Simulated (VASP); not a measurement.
# Cr (Fm-3m) in VASP: further runs

Runs on Cr. Level: PBEsol. Tasks: single point, relaxation of cell and atoms.

Everything below comes from runs of VASP 6.6.1. Logs are shortened: lines on timing, memory, paths and dates and some standing lists are left out, and cuts for length are marked.

## 1. The cell of the first run

The structure is cubic, space group Fm-3m (No. 225). Conventional cell: a = 3.578 Å, b = 3.578 Å, c = 3.578 Å, α = 90.00°, β = 90.00°, γ = 90.00°. Within 3.3 Å of Cr (site symmetry m-3m) lie 12 Cr at 2.53 Å.

## 2. Single point, PBEsol

Contents of INCAR:

```
SYSTEM = Cr
ALGO = Normal ; EDIFF = 1E-6
ENCUT = 500 ; GGA = PS
GGA_COMPAT = .FALSE. ; ISIF = 2
ISMEAR = 0 ; LASPH = .TRUE.
LCHARG = .TRUE. ; LELF = .TRUE.
LREAL = .FALSE. ; LVHAR = .TRUE.
LWAVE = .FALSE. ; NBANDS = 12
NELM = 120 ; PREC = Accurate
SIGMA = 0.1
```

Contents of KPOINTS:

```
k-points
0
G
  10 10 10
  0 0 0
```

Contents of POSCAR:

```
Cr
1.0
    0.0000000000      1.7890535127      1.7890535127
    1.7890535127      0.0000000000      1.7890535127
    1.7890535127      1.7890535127      0.0000000000
Cr
1
Direct
    0.0000000000      0.0000000000      0.0000000000
```

Potentials or basis: VASP PAW PBE potentials, release 64 (Cr_pv).

Started as:

```bash
cat potpaw_PBE.64/Cr_pv/POTCAR > POTCAR
mpirun -np 1 vasp_std > vasp.out
```

OUTCAR:

```text
SYSTEM = Cr
   EDIFF = 1E-6
   ENCUT = 500
   GGA = PS
   ISIF = 2
   ISMEAR = 0
   LASPH = .TRUE.
   LREAL = .FALSE.
   NELM = 120
   PREC = Accurate

 ion  position               nearest neighbor table
   1  0.000  0.000  0.000-

  LATTYP: Found a face centered cubic cell.
 ALAT       =     3.5781070254

  Lattice vectors:

 A1 = (   0.0000000000,   1.7890535127,   1.7890535127)
 A2 = (   1.7890535127,   0.0000000000,   1.7890535127)
 A3 = (   1.7890535127,   1.7890535127,   0.0000000000)

Analysis of symmetry for initial positions (statically):
=====================================================================
 Subroutine PRICEL returns:
 Original cell was already a primitive cell.

 Routine SETGRP: Setting up the symmetry group for a
 face centered cubic supercell.

 Subroutine GETGRP returns: Found 48 space group operations
 (whereof 48 operations were pure point group operations)
 out of a pool of 48 trial point group operations.

The static configuration has the point symmetry O_h .

Analysis of symmetry for dynamics (positions and initial velocities):
=====================================================================
 Subroutine PRICEL returns:
 Original cell was already a primitive cell.

 Routine SETGRP: Setting up the symmetry group for a
 face centered cubic supercell.

 Subroutine GETGRP returns: Found 48 space group operations
 (whereof 48 operations were pure point group operations)
 out of a pool of 48 trial point group operations.

The dynamic configuration has the point symmetry O_h .

 Subroutine INISYM returns: Found 48 space group operations
 (whereof 48 operations are pure point group operations),
 and found     1 'primitive' translations

----------------------------------------------------------------------------------------

                                     Primitive cell

  volume of cell :      11.4525

  direct lattice vectors                    reciprocal lattice vectors
     0.000000000  1.789053513  1.789053513    -0.279477386  0.279477386  0.279477386
     1.789053513  0.000000000  1.789053513     0.279477386 -0.279477386  0.279477386
     1.789053513  1.789053513  0.000000000     0.279477386  0.279477386 -0.279477386

  length of vectors
     2.530103741  2.530103741  2.530103741     0.484069033  0.484069033  0.484069033

  position of ions in fractional coordinates (direct lattice)
     0.000000000  0.000000000  0.000000000

  ion indices of the primitive-cell ions
   primitive index   ion index
                 1           1

----------------------------------------------------------------------------------------

 KPOINTS: k-points

Automatic generation of k-mesh.
 Grid dimensions read from file:
 generate k-points for:   10   10   10

 Generating k-lattice:

  Cartesian coordinates                     Fractional coordinates (reciprocal lattice)
    -0.027947739  0.027947739  0.027947739     0.100000000  0.000000000  0.000000000
     0.027947739 -0.027947739  0.027947739     0.000000000  0.100000000  0.000000000
     0.027947739  0.027947739 -0.027947739     0.000000000  0.000000000  0.100000000

  Length of vectors
     0.048406903  0.048406903  0.048406903

  Shift w.r.t. Gamma in fractional coordinates (k-lattice)
     0.000000000  0.000000000  0.000000000

 Subroutine IBZKPT returns following result:
 ===========================================

 Found     47 irreducible k-points:

 Following reciprocal coordinates:
            Coordinates               Weight
  0.000000  0.000000  0.000000      1.000000
  0.100000  0.000000  0.000000      8.000000
  0.200000  0.000000  0.000000      8.000000
  0.300000  0.000000  0.000000      8.000000
  0.400000  0.000000  0.000000      8.000000
  0.500000  0.000000  0.000000      4.000000
[... 16 lines left out ...]
  0.300000  0.300000  0.000000      6.000000
  0.400000  0.300000  0.000000     24.000000
 [... further k-points ...]
   k-points           NKPTS =     47   k-points in BZ     NKDIM =     47   number of bands    NBANDS=     12
   number of dos      NEDOS =    301   number of ions     NIONS =      1
   total plane-waves  NPLWV =   5832
   dimension x,y,z NGX =    18 NGY =   18 NGZ =   18
   dimension x,y,z NGXF=    36 NGYF=   36 NGZF=   36
   ions per type =               1
   NGX,Y,Z   is equivalent  to a cutoff of  11.83, 11.83, 11.83 a.u.
   NGXF,Y,Z  is equivalent  to a cutoff of  23.65, 23.65, 23.65 a.u.
 SYSTEM =  Cr
   PREC   = accura    normal or accurate (medium, high low for compatibility)
   ISTART =      0    job   : 0-new  1-cont  2-samecut
   ICHARG =      2    charge: 1-file 2-atom 10-const
   ISPIN  =      1    spin polarized calculation?
   LNONCOLLINEAR =      F non collinear calculations
   LSORBIT =      F    spin-orbit coupling
   LASPH  =      T    aspherical Exc in radial PAW
   ENCUT  =  500.0 eV  36.75 Ry    6.06 a.u.   4.61  4.61  4.61*2*pi/ulx,y,z
   NELM   =    120;   NELMIN=  2; NELMDL= -5     # of ELM steps
   EDIFF  = 0.1E-05   stopping-criterion for ELM
   LREAL  =      F    real-space projection
   EDIFFG = 0.1E-04   stopping-criterion for IOM
   NSW    =      0    number of steps for IOM
   IBRION =     -1    ionic relax: 0-MD 1-quasi-New 2-CG
   NFREE  =      0    steps in history (QN), initial steepest desc. (CG)
   ISIF   =      2    stress and relaxation
   ISYM   =      2    0-nonsym 1-usesym 2-fastsym
   POTIM  = 0.5000    time-step for ionic-motion
   TEBEG  =    0.0;   TEEND  =   0.0 temperature during run
   PSTRESS=    0.0 pullay stress
   NELECT =      12.0000    total number of electrons
   NUPDOWN=      -1.0000    fix difference up-down
   EMIN   =  10.00;   EMAX   =-10.00  energy-range for DOS
   EFERMI =   0.00;   METHOD = LEGACY
   ISMEAR =     0;   SIGMA  =   0.10  broadening in eV -4-tet -1-fermi 0-gaus
   EFERMI_NEDOS =   21; number of points for ismear=-14 and -15
   IALGO  =     38    algorithm
   IMIX   =      4    mixing-type and parameters
     AMIX     =   0.40;   BMIX     =  1.00
     AMIX_MAG =   1.60;   BMIX_MAG =  1.00
  volume/ion in A,a.u.               =      11.45        77.29
  Fermi-wavevector in a.u.,A,eV,Ry     =   1.662782  3.142202 37.617975  2.764843
  Thomas-Fermi vector in A             =   2.749613
   LORBIT       =      0    0 simple, 1 ext, 2 COOP (PROOUT), +10 PAW based schemes
   GGA     = PS    functional components
   LHFCALC =     F    Hartree Fock is set to
   AEXX    =    0.0000 exact exchange contribution
   IVDW    =     0    specifies the selected vdW correction
   LEPSILON=     F    determine dielectric tensor
   LRPA    =     F    only Hartree local field effects (RPA)
 non-spin polarized calculation
 Gauss-broadening in eV      SIGMA  =   0.10
  energy-cutoff  :      500.00
  volume of cell :       11.45
 maximum number of plane-waves:       302
   NGX =  9   NGY =  9   NGZ =  9

 number of electron      12.0000006 magnetization

 Free energy of the ion-electron system (eV)
  ---------------------------------------------------
  ext. energy  EPLUGINS =         0.00000000
  ---------------------------------------------------
  free energy    TOTEN  =        -9.83345175 eV

  energy without entropy =       -9.82502255  energy(sigma->0) =       -9.82923715

 E-fermi :  10.6837     XC(G=0): -13.8697

 val. band max:       10.6625368370   @ k =   0.2000   0.1000   0.0000
 cond. band min:      10.7063863799   @ k =   0.4000   0.0000   0.0000
 fundamental gap:      0.0438495428
 Fermi energy:        10.6836943656

 k-point     1 :       0.0000    0.0000    0.0000
  band No.  band energies     occupation
      1     -31.4681      2.00000
      2     -31.4681      2.00000
      3     -31.4681      2.00000
      4       3.0381      2.00000
      5      10.2326      2.00000
      6      10.2326      2.00000
      7      10.2326      2.00000
      8      12.0633      0.00000
      9      12.0634      0.00000
     10      18.2307      0.00000
     11      30.7273      0.00000
     12      36.5189      0.00000

 k-point     2 :       0.1000    0.0000    0.0000
  band No.  band energies     occupation
      1     -31.5635      2.00000
      2     -31.4800      2.00000
      3     -31.4800      2.00000
      4       3.4528      2.00000
      5      10.0381      2.00000
      6      10.3652      1.99999
      7      10.3652      1.99999
      8      11.9933      0.00000
      9      11.9933      0.00000
     10      18.2306      0.00000
     11      30.8355      0.00000
     12      33.8567      0.00000

 k-point     3 :       0.2000    0.0000    0.0000
  band No.  band energies     occupation
      1     -31.8088      2.00000
      2     -31.5108      2.00000
      3     -31.5108      2.00000
      4       4.5726      2.00000
      5       9.6527      2.00000
      6      10.5548      1.93172
      7      10.5548      1.93172
      8      12.0100      0.00000
      9      12.0100      0.00000
     10      18.2304      0.00000
     11      28.9387      0.00000
     12      31.9156      0.00000

 k-point     4 :       0.3000    0.0000    0.0000
  band No.  band energies     occupation
      1     -32.1046      2.00000
      2     -31.5486      2.00000
      3     -31.5486      2.00000
      4       5.8913      2.00000
      5       9.6592      2.00000
      6      10.4288      1.99969
      7      10.4288      1.99969
      8      12.4825      0.00000
      9      12.4825      0.00000
     10      18.2300      0.00000
     11      25.2526      0.00000
     12      31.0363      0.00000

 k-point     5 :       0.4000    0.0000    0.0000
  band No.  band energies     occupation
      1     -32.3382      2.00000
      2     -31.5790      2.00000
      3     -31.5790      2.00000
      4       6.5336      2.00000
      5      10.1872      2.00000
      6      10.1872      2.00000
      7      10.7064      0.74828
      8      13.0890      0.00000
      9      13.0890      0.00000
     10      18.2292      0.00000
     11      21.9973      0.00000
     12      30.0666      0.00000
[... 228 lines left out ...]
      1     -32.1988      2.00000
      2     -31.8199      2.00000
      3     -31.5915      2.00000
      4       7.5452      2.00000
      5       9.2394      2.00000
      6       9.4763      2.00000
      7      10.9752      0.00004
      8      12.2474      0.00000
      9      15.0372      0.00000
     10      18.2298      0.00000
     11      23.6136      0.00000
     12      27.0636      0.00000

 k-point    22 :      -0.2000    0.2000    0.0000
  band No.  band energies     occupation
      1     -32.0567      2.00000
      2     -31.7300      2.00000
      3     -31.5437      2.00000
      4       6.5956      2.00000
      5       9.0709      2.00000
      6      10.0066      2.00000
      7      11.1745      0.00000
      8      11.4658      0.00000
      9      13.7561      0.00000
     10      18.2301      0.00000
     11      27.2576      0.00000
     12      27.3274      0.00000

 k-point    23 :       0.3000    0.3000    0.0000
  band No.  band energies     occupation
      1     -32.0717      2.00000
      2     -31.6890      2.00000
      3     -31.6890      2.00000
      4       6.3961      2.00000
      5       8.1431      2.00000
      6      11.0672      0.00000
      7      12.1735      0.00000
      8      12.1735      0.00000
      9      12.8548      0.00000
     10      18.2302      0.00000
     11      28.9684      0.00000
     12      29.7285      0.00000

 k-point    24 :       0.4000    0.3000    0.0000
  band No.  band energies     occupation
      1     -32.1953      2.00000
      2     -31.7571      2.00000
      3     -31.7264      2.00000
      4       6.7795      2.00000
      5       7.8855      2.00000
      6      11.0598      0.00000
      7      12.2978      0.00000
      8      13.2771      0.00000
      9      13.6270      0.00000
     10      18.2299      0.00000
     11      26.3053      0.00000
     12      27.6860      0.00000

 [... further k-points ...]
[... 5 lines left out ...]
  --------------------------------------------------------------------------------------
  -------------------------------------------------------------------------------------
  Total       -0.0400725     -0.0400725     -0.0400725     -0.0000000      0.0000000     -0.0000000
  in kB       -5.6060482     -5.6060482     -5.6060482     -0.0000000      0.0000000     -0.0000000
  external PRESSURE =      -5.6060482 kB  Pullay stress =       0.0000000 kB

 VOLUME and BASIS-vectors are now :
 -----------------------------------------------------------------------------
  energy-cutoff  :      500.00
  volume of cell :       11.45
      direct lattice vectors                 reciprocal lattice vectors
     0.000000000  1.789053513  1.789053513    -0.279477386  0.279477386  0.279477386
     1.789053513  0.000000000  1.789053513     0.279477386 -0.279477386  0.279477386
     1.789053513  1.789053513  0.000000000     0.279477386  0.279477386 -0.279477386

 POSITION                                       TOTAL-FORCE (eV/Angst)
 -----------------------------------------------------------------------------------
      0.00000      0.00000      0.00000         0.000000      0.000000      0.000000
 -----------------------------------------------------------------------------------
    total drift:                                0.000000     -0.000000      0.000000

  FREE ENERGIE OF THE ION-ELECTRON SYSTEM (eV)
  ---------------------------------------------------
  free  energy   TOTEN  =        -9.8334517480 eV

  energy  without entropy=       -9.8250225475  energy(sigma->0) =       -9.82923715
```

It took 17 s on 1 thread of Intel Xeon 8259CL, shared host; peak memory 0.12 GiB.

What came out:

```yaml
Free_energy: -9.8335 eV
Pressure: -0.6 GPa
Band_gap_on_the_k_mesh: zero (band 6 reaches 13.30 eV, above the bottom of band 7 at 10.23 eV)
```

Levels at points of the mesh, in eV from the Fermi level:
```tsv
k point	band 2	band 3	band 4	band 5	band 6	band 7	band 8	band 9	band 10	band 11
(0.00, 0.00, 0.00)	-42.15	-42.15	-7.65	-0.45	-0.45	-0.45	1.38	1.38	7.55	20.04
(0.50, 0.00, 0.00)	-42.27	-42.27	-4.06	-0.60	-0.60	0.91	2.67	2.67	7.54	9.80
(0.50, 0.50, 0.00)	-42.49	-42.49	-4.34	-3.44	2.62	3.02	3.02	3.87	7.55	12.83
```

Caveat: the PAW data sets were made with another functional, which shifts forces and pressure a little; the run has no spin polarisation.

## 3. Single point, PBEsol, collinear spin, ferromagnetic start

This run uses another cell than the first one, of 12.46 Å³/atom, 1.088 times its volume.

Contents of INCAR:

```
SYSTEM = Cr
  ALGO = Normal
  EDIFF = 1E-6
  ENCUT = 500
  GGA = PS
  GGA_COMPAT = .False.
  ISIF = 2
  ISMEAR = 0
  ISPIN = 2
  LASPH = .True.
  LCHARG = .True.
  LELF = .True.
  LMAXMIX = 4
  LORBIT = 11
  LREAL = .False.
  LVHAR = .True.
  LWAVE = .False.
  MAGMOM = 3
  NBANDS = 16
  NELM = 200
  PREC = Accurate
  SIGMA = 0.1
```

Contents of KPOINTS:

```
k-points
0
Gamma
  8 8 8
  0 0 0
```

Contents of POSCAR:

```
Cr
1.0
    0.0000000000      1.8400000000      1.8400000000
    1.8400000000      0.0000000000      1.8400000000
    1.8400000000      1.8400000000      0.0000000000
Cr
1
Direct
    0.0000000000      0.0000000000      0.0000000000
```

Potentials or basis: VASP PAW PBE potentials, release 64 (Cr_pv).

Started as:

```bash
cat potpaw_PBE.64/Cr_pv/POTCAR > POTCAR
mpirun -np 1 vasp_std > vasp.out
```

It took 51 s on 1 thread of Intel Xeon 8259CL, shared host; peak memory 0.13 GiB.

The run converged. Its results:

* Free energy: -9.7747 eV
* Pressure: -18.0 GPa
* Band gap on the k mesh: zero (filled and empty bands overlap)
* Net moment: 0.00 μB per cell
* Valence electrons inside the program's atomic spheres: Cr 10.90

Levels at points of the mesh, in eV from the Fermi level:
Spin up:
```csv
k point,band 2,band 3,band 4,band 5,band 6,band 7,band 8,band 9,band 10,band 11
"(0.00, 0.00, 0.00)",-42.26,-42.26,-7.26,-0.33,-0.33,-0.33,1.28,1.28,7.46,19.61
"(0.50, 0.00, 0.00)",-42.36,-42.36,-3.65,-0.46,-0.46,0.83,2.42,2.42,7.46,8.88
"(0.50, 0.50, 0.00)",-42.52,-42.52,-3.80,-2.99,2.37,2.73,2.73,3.57,7.46,11.83
```
Spin down:
| k point | band 2 | band 3 | band 4 | band 5 | band 6 | band 7 | band 8 | band 9 | band 10 | band 11 |
| --- | --- | --- | --- | --- | --- | --- | --- | --- | --- | --- |
| (0.00, 0.00, 0.00) | -42.26 | -42.26 | -7.26 | -0.33 | -0.33 | -0.33 | 1.28 | 1.28 | 7.46 | 19.61 |
| (0.50, 0.00, 0.00) | -42.36 | -42.36 | -3.65 | -0.46 | -0.46 | 0.83 | 2.42 | 2.42 | 7.46 | 8.88 |
| (0.50, 0.50, 0.00) | -42.52 | -42.52 | -3.80 | -2.99 | 2.37 | 2.72 | 2.72 | 3.57 | 7.46 | 11.83 |

Caveat: the k points lie up to 0.37 Å⁻¹ apart; the starting moments collapsed, and a magnetic state may lie lower; the PAW data sets were made with another functional, which shifts forces and pressure a little.

## 4. Relaxation of cell and atoms, PBEsol

This run uses another cell than the first one, of 12.46 Å³/atom, 1.088 times its volume.

Contents of INCAR:

```
  ALGO = Normal
  EDIFF = 1E-7
  EDIFFG = -0.05
  ENCUT = 500
  GGA = PS
  GGA_COMPAT = False
  IBRION = 2
  ISIF = 3
  ISMEAR = 0
  LASPH = True
  LCHARG = False
  LREAL = False
  LWAVE = False
  NELM = 120
  NELMIN = 4
  NSW = 100
  PREC = Accurate
  SIGMA = 0.1
```

Contents of KPOINTS:

```
k-points
0
Gamma
  10 10 10
```

POSCAR is that of step 3.

Started as:

```bash
cat potpaw_PBE.64/Cr_pv/POTCAR > POTCAR
mpirun -np 1 vasp_std > vasp.out
```

Wall time 46 s (1 thread of Intel Xeon 8259CL, shared host); peak memory 0.13 GiB.

It converged, with:

- Free energy: -9.8341 eV
- Relaxed volume: 11.44 Å³/atom
- Relaxed cell: a = 2.529 Å, b = 2.529 Å, c = 2.529 Å, α = 60.00°, β = 60.00°, γ = 60.00°
- Space group after relaxing (to 0.05 Å): Fm-3m (No. 225)
- Energy gained by relaxing: 64.2 meV/atom
- Ionic steps: 4
- Pressure after relaxing: -0.1 GPa
- Band gap on the k mesh: zero (band 6 reaches 13.33 eV, above the bottom of band 7 at 10.25 eV)

The path:
```
step  energy change (eV)  largest force (eV/Å)  pressure (GPa)  volume (Å³)
   1              0.0000                0.0000          -18.66        12.46
   2              0.1107                0.0000           44.18        10.02
   3             -0.0641                0.0000           -0.85        11.47
   4             -0.0642                0.0000           -0.10        11.44
```

Final structure:
```yaml
crystal:
  lattice:
    - [0.00000, 1.78832, 1.78832]
    - [1.78832, 0.00000, 1.78832]
    - [1.78832, 1.78832, 0.00000]
  atoms:
    - { symbol: Cr, position: [0.00000, 0.00000, 0.00000] }
```

Levels at points of the mesh, in eV from the Fermi level:
| k point | band 3 | band 4 | band 5 | band 6 | band 7 | band 8 | band 9 | band 10 |
| --- | --- | --- | --- | --- | --- | --- | --- | --- |
| (0.00, 0.00, 0.00) | -42.15 | -7.65 | -0.45 | -0.45 | -0.45 | 1.38 | 1.38 | 7.55 |
| (0.50, 0.00, 0.00) | -42.27 | -4.07 | -0.60 | -0.60 | 0.91 | 2.68 | 2.68 | 7.54 |
| (0.50, 0.50, 0.00) | -42.49 | -4.34 | -3.45 | 2.62 | 3.02 | 3.02 | 3.88 | 7.55 |

Caveat: the PAW data sets were made with another functional, which shifts forces and pressure a little; the run has no spin polarisation. Spin polarisation is off, so any magnetic state and its effect on volume and gap are missing.
